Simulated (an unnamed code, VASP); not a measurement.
Two plane-wave programs on Ir

File INCAR:

```
ALGO = Normal
EDIFF = 1E-6
ENCUT = 500
GGA_COMPAT = F
ISIF = 2
ISMEAR = 0
LASPH = T
LCHARG = F
LREAL = F
LWAVE = F
NBANDS = 24
NELM = 120
PREC = Accurate
SIGMA = 0.15
```

The input KPOINTS:

```
k-points
0
Gamma
  21 21 12
```

File POSCAR:

```
Ir
1.0
    2.7583201541      0.0000000000      0.0000000000
   -1.3791600771      2.3887753253      0.0000000000
    0.0000000000      0.0000000000      4.4722974870
Ir
2
Direct
    0.6666666667      0.3333333333      0.7500000000
    0.3333333333      0.6666666667      0.2500000000
```

Input for the unnamed code:

```yaml
crystal:
  lattice:
    - [2.7583201541, 0.0, 0.0]
    - [-1.3791600771, 2.3887753253, 0.0]
    - [0.0, 0.0, 4.472297487]
  atoms:
    - { symbol: Ir, position: [0.6666666667, 0.3333333333, 0.75] }
    - { symbol: Ir, position: [0.3333333333, 0.6666666667, 0.25] }
basis:
  ecutwfc: 420
kpoints:
  mp_grid: { grid: [21, 21, 12] }
hamiltonian:
  xc: lda
  pseudopotentials: { kind: paw, paw: { folder: soft_1 } }
scf:
  occupations: { method: gaussian, width: 0.15 }
  lower_state_search: "off"
output:
  forces: true
  stress: true
  eigenvalues: true
```

Alike in both runs: task single point; functional LDA; k mesh 21 × 21 × 12; occupations gaussian, width 0.15 eV; no spin polarisation.

|  | VASP | unnamed code |
| --- | --- | --- |
| version | VASP 6.6.1 | unnamed code |
| potentials or method | VASP PAW LDA potentials, release 64 (Ir_sv_GW), cutoff 500 eV | scalar-relativistic, plane waves, PAW |
| valence electrons in the cell | 34 | 34 |

The unnamed code gave:

| Item | Value |
| --- | --- |
| gap on the k mesh at the Fermi level (eV) | none |
| pressure (GPa) | -20.1 |
| traceless stress, the component that is largest in VASP (GPa) | -0.09 |

Question: What did VASP give for the same quantities?

Answer: gap on the k mesh at the Fermi level (eV): none; pressure (GPa): -21.8; traceless stress, the component that is largest in VASP (GPa): -0.10.

LDA's correlation is that of Perdew and Zunger in VASP and of Perdew and Wang (1992) in the unnamed code. A gap of «none» marks a metal or a gap that the smearing closes.

Spin-orbit coupling is off throughout.

Time and hardware:

- unnamed code: 9.7 s of wall time on 2 threads of an Arm Neoverse N1, started by `dft run input.yaml --threads 2 --pin off --max-ram 4096MiB --backend cpu --events-out ev --progress --plain --runs-dir out`.

Each run was timed once on a shared host, so it is rough. A run may also have computed things that aren't shown. The unnamed code was a development build.
